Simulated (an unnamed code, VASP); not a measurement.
# WC in VASP and in the unnamed code

```xyz
10
Lattice="2.8276 0.0000 0.0000 0.0000 2.8984 0.0000 0.0000 0.0000 26.7138" Properties=species:S:1:pos:R:3 pbc="T T T"
W     0.0000    1.4492    7.5687
W     0.0000    0.0000   10.0366
W     0.0000    1.4492   12.5389
W     0.0000    0.0000   15.0429
W     0.0000    1.4492   17.6150
C     1.4138    1.4492    9.1540
C     1.4138    0.0000   11.6979
C     1.4138    1.4492   14.2012
C     1.4138    0.0000   16.7057
C     1.4138    1.4492   19.0080
```

Alike in both runs: functional PBEsol; k mesh 12 × 12 × 1; occupations gaussian, width 0.1 eV; no spin polarisation.

The unnamed code relaxed the structure, and its values are those at the end. VASP's run is a single point on that final structure, the one shown.

```csv
,VASP,unnamed code
version,VASP 6.6.1,unnamed code
potentials or method,"VASP PAW PBE potentials, release 64 (W_sv, C)","scalar-relativistic, plane waves, PAW"
plane-wave cutoff (eV),520,420
valence electrons in the cell,90,90
```

The unnamed code gave:

- gap on the k mesh at the Fermi level (eV): none
- rms of the force components (eV/Å): 0.004

Q: Which values does VASP return?

A: gap on the k mesh at the Fermi level (eV): none; rms of the force components (eV/Å): 0.023.

VASP's potentials were made for PBE, not for PBEsol. A gap of «none» marks a metal or a gap that the smearing closes. The functional is the same, so the differences come from potentials, cutoffs and numerics. The unnamed code's warnings: xc potential rough in thin density.

Spin-orbit coupling is off throughout.

Time and hardware:

- unnamed code: 12 min of wall time on 1 thread of an Arm Neoverse N1, started by `dft run input.yaml --threads 1 --pin off --max-ram 2560MiB --backend cpu --events-out ev --progress --plain --runs-dir out`.

Each run was timed once on a host shared with other jobs, which can slow it. The unnamed code's time covers its whole relaxation, of 6 steps. The unnamed code was a development build.
